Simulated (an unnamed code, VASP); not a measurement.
**One calculation of VO2, two programs**

Contents of INCAR:

```
PREC = Accurate ; ENCUT = 600
EDIFF = 1E-6 ; ISMEAR = -1
SIGMA = 0.05 ; LREAL = F
LASPH = T ; NELM = 200
ALGO = Normal ; ISIF = 2
LWAVE = F ; LCHARG = F
ISPIN = 2 ; MAGMOM = 2 2 0 0 0 0
LORBIT = 11 ; LMAXMIX = 4
LDAU = T ; LDAUTYPE = 2
LDAUL = 2 -1 ; LDAUU = 1 0
LDAUJ = 0 0 ; LDAUPRINT = 1
GGA = PE ; NBANDS = 38
GGA_COMPAT = F
```

The input KPOINTS:

```
regular mesh
0
Gamma
  6 6 9
```

POSCAR

```
VO2
1.0
    4.5072020454      0.0000000000      0.0000000000
    0.0000000000      4.5072020454      0.0000000000
    0.0000000000      0.0000000000      3.0444500000
V O
2 4
Direct
    0.5000000000      0.5000000000      0.5000000000
    0.0000000000      0.0000000000      0.0000000000
    0.2003580000      0.7996420000      0.5000000000
    0.7996420000      0.2003580000      0.5000000000
    0.7003580000      0.7003580000      0.0000000000
    0.2996420000      0.2996420000      0.0000000000
```

input.yaml

```yaml
crystal:
  lattice:
    - [4.5072020454, 0.0, 0.0]
    - [0.0, 4.5072020454, 0.0]
    - [0.0, 0.0, 3.04445]
  atoms:
    - { symbol: V, position: [0.5, 0.5, 0.5], spin: 2.0 }
    - { symbol: V, position: [0.0, 0.0, 0.0], spin: 2.0 }
    - { symbol: O, position: [0.200358, 0.799642, 0.5] }
    - { symbol: O, position: [0.799642, 0.200358, 0.5] }
    - { symbol: O, position: [0.700358, 0.700358, 0.0] }
    - { symbol: O, position: [0.299642, 0.299642, 0.0] }
hamiltonian:
  xc: pbe
  pseudopotentials: { kind: paw }
  hubbard: { sites: [{ species: V, l: d, u_eff: 1.0 }] }
magnetization:
  spin_polarized: true
kpoints:
  mp_grid: { grid: [6, 6, 9] }
  band_path:
    path:
      - [[0.0, 0.0, 0.0], [0.0, 0.5, 0.0], [0.5, 0.5, 0.0], [0.0, 0.0, 0.0], [0.0, 0.0, 0.5], [0.0, 0.5, 0.5], [0.5, 0.5, 0.5], [0.0, 0.0, 0.5]]
      - [[0.0, 0.5, 0.0], [0.0, 0.5, 0.5]]
      - [[0.5, 0.5, 0.0], [0.5, 0.5, 0.5]]
    npoints: 14
scf:
  occupations: { method: fermi_dirac, width: 0.05 }
  n_extra_bands: 15
output:
  forces: true
  stress: true
  eigenvalues: true
  fatbands: true
```

Alike in both runs: functional PBE; k mesh 6 × 6 × 9; occupations fermi-dirac, width 0.05 eV; collinear spin; Hubbard terms V d U = 1.0 eV.

|  | VASP | unnamed code |
| --- | --- | --- |
| version | VASP 6.6.1 | unnamed code |
| potentials or method | VASP PAW PBE potentials, release 64 (V_sv, O) | unnamed-code PAW |
| plane-wave cutoff (eV) | 600 | 420 |
| valence electrons in the cell | 50 | 50 |
| task | single point | band structure |

The unnamed code gave:

```
gap on the k mesh at the Fermi level (eV)                     : none
pressure (GPa)                                                : -5.9
traceless stress, the component that is largest in VASP (GPa) : -2.29
rms of the force components (eV/Å)                            : 0.032
net moment per atom (μB)                                      : 0.33
size of the moment on the site where the two differ most (μB) : 0.86
```

Question: Which values does VASP return?

Answer: gap on the k mesh at the Fermi level (eV): none; pressure (GPa): -4.6; traceless stress, the component that is largest in VASP (GPa): -2.47; rms of the force components (eV/Å): 0.021; net moment per atom (μB): 0.33; size of the moment on the site where the two differ most (μB): 1.07.

Site moments also hang on the region over which each program counts them. The programs project onto different local orbitals, so the same U acts differently, and such runs can settle in different states. Atom by atom the forces differ by 0.011 eV/Å (rms over components). A gap of «none» marks a metal or a gap that the smearing closes.

Noted on the unnamed code's run: the magnetic or orbital state may not be the lowest.

Cost of the runs:

- unnamed code: 117 s of wall time on 2 threads of an Arm Neoverse V1, started by `dft run input.yaml --threads 2 --pin off --max-ram 5120MiB --backend cpu --events-out ev --progress --plain --runs-dir out`.

Each time is that of a single run on a shared host, so it is rough. A run may also have computed things that aren't shown. The unnamed code was a development build.
